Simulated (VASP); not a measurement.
# Si2P3 (P-3m1) in VASP: a series of runs

Si2P3 is run at these levels: PBE; tasks: single point.

Program: VASP 6.6.1. These are calculated values, not measurements. Logs are shortened: lines on timing, memory, paths and dates and some standing lists are left out, and cuts for length are marked.

## Step 1: The cell of the first run

Symmetry: P-3m1, No. 164, trigonal system. The conventional cell has a = 3.497 Å, b = 3.497 Å, c = 22.841 Å, α = 90.00°, β = 90.00°, γ = 120.00°. Within 3.0 Å of Si (site symmetry 3m) lie 3 P at 2.26 Å and 1 Si at 2.35 Å. Within 3.0 Å of Si (site symmetry 3m) lie 3 P at 2.26 Å and 1 Si at 2.35 Å. P (site symmetry 3m) has 3 P at 2.35 Å within 3.1 Å. Within 3.0 Å of P (site symmetry 3m) lie 3 Si at 2.26 Å. P (site symmetry 3m) has 3 Si at 2.26 Å within 3.0 Å.

## Step 2: Single point, PBE

Input file INCAR:

```
SYSTEM = Si2P3
PREC = Accurate ; ENCUT = 500
EDIFF = 1E-6 ; ISMEAR = 0
SIGMA = 0.1 ; LREAL = .FALSE.
LASPH = .TRUE. ; NELM = 120
ALGO = Normal ; ISIF = 2
LWAVE = .FALSE. ; LCHARG = .FALSE.
GGA = PE ; NBANDS = 34
GGA_COMPAT = .FALSE.
```

Input file KPOINTS:

```
Automatic mesh
0
G
  6 6 1
  0 0 0
```

Input file POSCAR:

```
Si2P3
1.0
    3.4969487767      0.0000000000      0.0000000000
   -1.7484743884      3.0284464764      0.0000000000
    0.0000000000      0.0000000000     22.8407373182
Si P
4 6
Direct
    0.6666666667      0.3333333333      0.3652249654
    0.6666666667      0.3333333333      0.2624365715
    0.3333333333      0.6666666667      0.6347750346
    0.3333333333      0.6666666667      0.7375634285
    0.3333333333      0.6666666667      0.0262549059
    0.6666666667      0.3333333333      0.9737450941
    0.3333333333      0.6666666667      0.4101108170
    0.0000000000      0.0000000000      0.2175486040
    0.6666666667      0.3333333333      0.5898891830
    0.0000000000      0.0000000000      0.7824513960
```

Potentials or basis: VASP PAW PBE potentials, release 64 (Si, P).

Launch:

```
> cat potpaw_PBE.64/Si/POTCAR potpaw_PBE.64/P/POTCAR > POTCAR
> mpirun -np 1 vasp_std > vasp.out
```

OUTCAR:

```text
SYSTEM = Si2P3
   PREC = Accurate
   ENCUT = 500
   EDIFF = 1E-6
   ISMEAR = 0
   LREAL = .FALSE.
   LASPH = .TRUE.
   NELM = 120
   ISIF = 2
   GGA = PE

 ion  position               nearest neighbor table
   1  0.667  0.333  0.365-   7 2.26   7 2.26   7 2.26   2 2.35
   2  0.667  0.333  0.262-   8 2.26   8 2.26   8 2.26   1 2.35
   3  0.333  0.667  0.635-   9 2.26   9 2.26   9 2.26   4 2.35
   4  0.333  0.667  0.738-  10 2.26  10 2.26  10 2.26   3 2.35
   5  0.333  0.667  0.026-   6 2.35   6 2.35   6 2.35
   6  0.667  0.333  0.974-   5 2.35   5 2.35   5 2.35
   7  0.333  0.667  0.410-   1 2.26   1 2.26   1 2.26
   8  0.000  0.000  0.218-   2 2.26   2 2.26   2 2.26
   9  0.667  0.333  0.590-   3 2.26   3 2.26   3 2.26
  10  0.000  0.000  0.782-   4 2.26   4 2.26   4 2.26

  LATTYP: Found a hexagonal cell.
 ALAT       =     3.4969487767
 C/A-ratio  =     6.5316190704

  Lattice vectors:

 A1 = (   3.4969487767,   0.0000000000,   0.0000000000)
 A2 = (  -1.7484743884,   3.0284464764,   0.0000000000)
 A3 = (   0.0000000000,   0.0000000000,  22.8407373182)

Analysis of symmetry for initial positions (statically):
=====================================================================
 Subroutine PRICEL returns:
 Original cell was already a primitive cell.

 Routine SETGRP: Setting up the symmetry group for a
 hexagonal supercell.

 Subroutine GETGRP returns: Found 12 space group operations
 (whereof 12 operations were pure point group operations)
 out of a pool of 24 trial point group operations.

The static configuration has the point symmetry D_3d.

Analysis of symmetry for dynamics (positions and initial velocities):
=====================================================================
 Subroutine PRICEL returns:
 Original cell was already a primitive cell.

 Routine SETGRP: Setting up the symmetry group for a
 hexagonal supercell.

 Subroutine GETGRP returns: Found 12 space group operations
 (whereof 12 operations were pure point group operations)
 out of a pool of 24 trial point group operations.

The dynamic configuration has the point symmetry D_3d.

 Subroutine INISYM returns: Found 12 space group operations
 (whereof 12 operations are pure point group operations),
 and found     1 'primitive' translations

----------------------------------------------------------------------------------------

                                     Primitive cell

  volume of cell :     241.8908

  direct lattice vectors                    reciprocal lattice vectors
     3.496948777  0.000000000  0.000000000     0.285963582  0.165101151  0.000000000
    -1.748474388  3.028446476  0.000000000     0.000000000  0.330202303  0.000000000
     0.000000000  0.000000000 22.840737318     0.000000000  0.000000000  0.043781424

  length of vectors
     3.496948777  3.496948777 22.840737318     0.330202303  0.330202303  0.043781424

  position of ions in fractional coordinates (direct lattice)
     0.666666667  0.333333333  0.365224965
     0.666666667  0.333333333  0.262436571
     0.333333333  0.666666667  0.634775035
     0.333333333  0.666666667  0.737563429
     0.333333333  0.666666667  0.026254906
     0.666666667  0.333333333  0.973745094
     0.333333333  0.666666667  0.410110817
     0.000000000  0.000000000  0.217548604
     0.666666667  0.333333333  0.589889183
     0.000000000  0.000000000  0.782451396

  ion indices of the primitive-cell ions
   primitive index   ion index
                 1           1
                 2           2
                 3           3
                 4           4
                 5           5
                 6           6
                 7           7
                 8           8
                 9           9
                10          10

----------------------------------------------------------------------------------------

 KPOINTS: Automatic mesh

Automatic generation of k-mesh.
 Grid dimensions read from file:
 generate k-points for:    6    6    1

 Generating k-lattice:

  Cartesian coordinates                     Fractional coordinates (reciprocal lattice)
     0.047660597  0.027516859  0.000000000     0.166666667 -0.000000000  0.000000000
     0.000000000  0.055033717  0.000000000     0.000000000  0.166666667  0.000000000
     0.000000000  0.000000000  0.043781424     0.000000000  0.000000000  1.000000000

  Length of vectors
     0.055033717  0.055033717  0.043781424

  Shift w.r.t. Gamma in fractional coordinates (k-lattice)
     0.000000000  0.000000000  0.000000000

 Subroutine IBZKPT returns following result:
 ===========================================

 Found      7 irreducible k-points:

 Following reciprocal coordinates:
            Coordinates               Weight
  0.000000  0.000000  0.000000      1.000000
  0.166667  0.000000  0.000000      6.000000
  0.333333 -0.000000  0.000000      6.000000
  0.500000 -0.000000  0.000000      3.000000
  0.166667  0.166667  0.000000      6.000000
  0.333333  0.166667  0.000000     12.000000
  0.333333  0.333333  0.000000      2.000000
   k-points           NKPTS =      7   k-points in BZ     NKDIM =      7   number of bands    NBANDS=     34
   number of dos      NEDOS =    301   number of ions     NIONS =     10
   total plane-waves  NPLWV = 131712
   dimension x,y,z NGX =    28 NGY =   28 NGZ =  168
   dimension x,y,z NGXF=    56 NGYF=   56 NGZF=  336
   ions per type =               4   6
   NGX,Y,Z   is equivalent  to a cutoff of  13.31, 13.31, 12.23 a.u.
   NGXF,Y,Z  is equivalent  to a cutoff of  26.62, 26.62, 24.46 a.u.
 SYSTEM =  Si2P3
   PREC   = accura    normal or accurate (medium, high low for compatibility)
   ISTART =      0    job   : 0-new  1-cont  2-samecut
   ICHARG =      2    charge: 1-file 2-atom 10-const
   ISPIN  =      1    spin polarized calculation?
   LNONCOLLINEAR =      F non collinear calculations
   LSORBIT =      F    spin-orbit coupling
   LASPH  =      T    aspherical Exc in radial PAW
   ENCUT  =  500.0 eV  36.75 Ry    6.06 a.u.   6.38  6.38 41.64*2*pi/ulx,y,z
   NELM   =    120;   NELMIN=  2; NELMDL= -5     # of ELM steps
   EDIFF  = 0.1E-05   stopping-criterion for ELM
   LREAL  =      F    real-space projection
   EDIFFG = 0.1E-04   stopping-criterion for IOM
   NSW    =      0    number of steps for IOM
   IBRION =     -1    ionic relax: 0-MD 1-quasi-New 2-CG
   NFREE  =      0    steps in history (QN), initial steepest desc. (CG)
   ISIF   =      2    stress and relaxation
   ISYM   =      2    0-nonsym 1-usesym 2-fastsym
   POTIM  = 0.5000    time-step for ionic-motion
   TEBEG  =    0.0;   TEEND  =   0.0 temperature during run
   PSTRESS=    0.0 pullay stress
   NELECT =      46.0000    total number of electrons
   NUPDOWN=      -1.0000    fix difference up-down
   EMIN   =  10.00;   EMAX   =-10.00  energy-range for DOS
   EFERMI =   0.00;   METHOD = LEGACY
   ISMEAR =     0;   SIGMA  =   0.10  broadening in eV -4-tet -1-fermi 0-gaus
   EFERMI_NEDOS =   21; number of points for ismear=-14 and -15
   IALGO  =     38    algorithm
   IMIX   =      4    mixing-type and parameters
     AMIX     =   0.40;   BMIX     =  1.00
     AMIX_MAG =   1.60;   BMIX_MAG =  1.00
  volume/ion in A,a.u.               =      24.19       163.24
  Fermi-wavevector in a.u.,A,eV,Ry     =   0.941429  1.779043 12.058694  0.886289
  Thomas-Fermi vector in A             =   2.068939
   LORBIT       =      0    0 simple, 1 ext, 2 COOP (PROOUT), +10 PAW based schemes
   GGA     = PE    functional components
   LHFCALC =     F    Hartree Fock is set to
   AEXX    =    0.0000 exact exchange contribution
   IVDW    =     0    specifies the selected vdW correction
   LEPSILON=     F    determine dielectric tensor
   LRPA    =     F    only Hartree local field effects (RPA)
 non-spin polarized calculation
 Gauss-broadening in eV      SIGMA  =   0.10
  energy-cutoff  :      500.00
  volume of cell :      241.89
 maximum number of plane-waves:      6187
 NGX is ok and might be reduce to    28

 number of electron      46.0000001 magnetization

 Free energy of the ion-electron system (eV)
  ---------------------------------------------------
  ext. energy  EPLUGINS =         0.00000000
  ---------------------------------------------------
  free energy    TOTEN  =       -54.88943650 eV

  energy without entropy =      -54.88943650  energy(sigma->0) =      -54.88943650

 E-fermi :   3.7861     XC(G=0):  -8.3715

 val. band max:        3.3083089570   @ k =   0.1667   0.0000   0.0000
 cond. band min:       4.6370167832   @ k =   0.5000  -0.0000   0.0000
 fundamental gap:      1.3287078261
 Fermi energy:         3.7860653669

 k-point     1 :       0.0000    0.0000    0.0000
  band No.  band energies     occupation
      1     -10.2955      2.00000
      2      -9.8209      2.00000
      3      -9.8102      2.00000
      4      -9.2105      2.00000
      5      -9.1939      2.00000
      6      -3.5954      2.00000
[... 26 lines left out ...]
     33       6.8416      0.00000
     34       6.8523      0.00000

 k-point     2 :       0.1667    0.0000    0.0000
  band No.  band energies     occupation
      1      -9.9190      2.00000
      2      -9.4355      2.00000
      3      -9.4248      2.00000
      4      -8.8382      2.00000
      5      -8.8219      2.00000
      6      -3.3729      2.00000
[... 26 lines left out ...]
     33       8.1265      0.00000
     34       8.2664      0.00000
[... 146 lines left out ...]
     33       7.3712      0.00000
     34       7.6682      0.00000

 k-point     7 :       0.3333    0.3333    0.0000
  band No.  band energies     occupation
      1      -6.5718      2.00000
      2      -6.5718      2.00000
      3      -6.4297      2.00000
      4      -6.4297      2.00000
      5      -6.4281      2.00000
      6      -6.4281      2.00000
[... 26 lines left out ...]
     33       9.8211      0.00000
     34       9.8770      0.00000

------------------------ aborting loop because EDIFF is reached ----------------------------------------

  FORCE on cell =-STRESS in cart. coord.  units (eV):
  Direction    XX          YY          ZZ          XY          YZ          ZX
  --------------------------------------------------------------------------------------
  -------------------------------------------------------------------------------------
  Total       -0.0129127     -0.0129127     -0.3285421      0.0000000      0.0000000      0.0000000
  in kB       -0.0855278     -0.0855278     -2.1761176      0.0000000      0.0000000      0.0000000
  external PRESSURE =      -0.7823910 kB  Pullay stress =       0.0000000 kB

 VOLUME and BASIS-vectors are now :
 -----------------------------------------------------------------------------
  energy-cutoff  :      500.00
  volume of cell :      241.89
      direct lattice vectors                 reciprocal lattice vectors
     3.496948777  0.000000000  0.000000000     0.285963582  0.165101151  0.000000000
    -1.748474388  3.028446476  0.000000000     0.000000000  0.330202303  0.000000000
     0.000000000  0.000000000 22.840737318     0.000000000  0.000000000  0.043781424

 POSITION                                       TOTAL-FORCE (eV/Angst)
 -----------------------------------------------------------------------------------
      1.74847      1.00948      8.34201        -0.000000      0.000000      0.038462
      1.74847      1.00948      5.99424         0.000000      0.000000     -0.039557
     -0.00000      2.01896     14.49873         0.000000      0.000000     -0.038462
     -0.00000      2.01896     16.84649        -0.000000      0.000000      0.039557
     -0.00000      2.01896      0.59968        -0.000000     -0.000000     -0.089724
      1.74847      1.00948     22.24106         0.000000      0.000000      0.089724
     -0.00000      2.01896      9.36723        -0.000000      0.000000     -0.048444
      0.00000      0.00000      4.96897         0.000000     -0.000000      0.048788
      1.74847      1.00948     13.47350        -0.000000      0.000000      0.048444
      0.00000      0.00000     17.87177        -0.000000      0.000000     -0.048788
 -----------------------------------------------------------------------------------
    total drift:                               -0.000000      0.000000     -0.000000

  FREE ENERGIE OF THE ION-ELECTRON SYSTEM (eV)
  ---------------------------------------------------
  free  energy   TOTEN  =       -54.8894364967 eV

  energy  without entropy=      -54.8894364967  energy(sigma->0) =      -54.88943650
```

Wall time 83 s (1 thread of Intel Xeon (Emerald Rapids), shared host); peak memory 0.36 GiB.

Results:

* Free energy: -54.8894 eV
* Pressure: -0.1 GPa
* Largest force: 0.090 eV/Å
* Band gap on the k mesh: 1.33 eV (least direct gap 1.77 eV)

Forces in eV/Å, atoms in the order of the input:
```
Si   0.000  0.000  0.038
Si   0.000  0.000 -0.040
Si   0.000  0.000 -0.038
Si   0.000  0.000  0.040
P    0.000  0.000 -0.090
P    0.000  0.000  0.090
P    0.000  0.000 -0.048
P    0.000  0.000  0.049
P    0.000  0.000  0.048
P    0.000  0.000 -0.049
```

Stress tensor (GPa, compression positive):
```
-0.01  0.00  0.00
 0.00 -0.01  0.00
 0.00  0.00 -0.22
```

Caveat: this functional lacks dispersion, which binds layers or chains, so the pressure and a relaxed spacing across them are unreliable. A k mesh can miss the band edges.

## Step 3: Single point, PBE

This run uses another cell than the first one, of 21.73 Å³/atom.

Input file INCAR:

```
SYSTEM = Si2P3
PREC = Accurate
ENCUT = 500
EDIFF = 1E-6
ISMEAR = 0
SIGMA = 0.2
LREAL = .False.
LASPH = .True.
NELM = 120
ALGO = Normal
ISIF = 2
LWAVE = .False.
LCHARG = .False.
GGA = PE
NBANDS = 34
GGA_COMPAT = .False.
```

Input file KPOINTS:

```
regular mesh
0
Gamma
  5 5 1
  0 0 0
```

Input file POSCAR:

```
Si2P3
1.0
    3.5387831655      0.0000000000      0.0000000000
   -1.7693915828      3.0646761198      0.0000000000
    0.0000000000      0.0000000000     20.0326140210
Si P
4 6
Direct
    0.6666666667      0.3333333333      0.8587724117
    0.3333333333      0.6666666667      0.1412275883
    0.3333333333      0.6666666667      0.0239775567
    0.6666666667      0.3333333333      0.9760224433
    0.6666666667      0.3333333333      0.6365694921
    0.3333333333      0.6666666667      0.5782681650
    0.3333333333      0.6666666667      0.3634305079
    0.6666666667      0.3333333333      0.4217318350
    0.0000000000      0.0000000000      0.8084341720
    0.0000000000      0.0000000000      0.1915658280
```

Potentials or basis: VASP PAW PBE potentials, release 64 (Si, P).

Launch:

```
> cat potpaw_PBE.64/Si/POTCAR potpaw_PBE.64/P/POTCAR > POTCAR
> mpirun -np 1 vasp_std > vasp.out
```

Wall time 2.4 min (1 thread of Intel Xeon 8481C, shared host); peak memory 0.33 GiB.

It converged, with:

| Property | Result |
| --- | --- |
| Free energy | -53.3652 eV |
| Pressure | -0.1 GPa |
| Largest force | 0.070 eV/Å |
| Band gap on the k mesh | 0.19 eV (least direct gap 0.65 eV) |

Forces on the atoms (eV/Å):
```
Si   0.000  0.000 -0.041
Si   0.000  0.000  0.041
Si   0.000  0.000  0.005
Si   0.000  0.000 -0.005
P    0.000  0.000  0.028
P    0.000  0.000 -0.023
P    0.000  0.000 -0.028
P    0.000  0.000  0.023
P    0.000  0.000  0.070
P    0.000  0.000 -0.070
```

Stress tensor (GPa, compression positive):
```
-0.22  0.00  0.00
 0.00 -0.22  0.00
 0.00  0.00  0.03
```

Levels at points of the mesh, in eV from the valence-band top:
```csv
k point,band 20,band 21,band 22,band 23,band 24,band 25,band 26,band 27
"(0.00, 0.00, 0.00)",-0.72,-0.09,-0.09,0.00,0.65,0.91,1.91,1.91
```

Caveat: this functional lacks dispersion, which binds layers or chains, so the pressure and a relaxed spacing across them are unreliable.
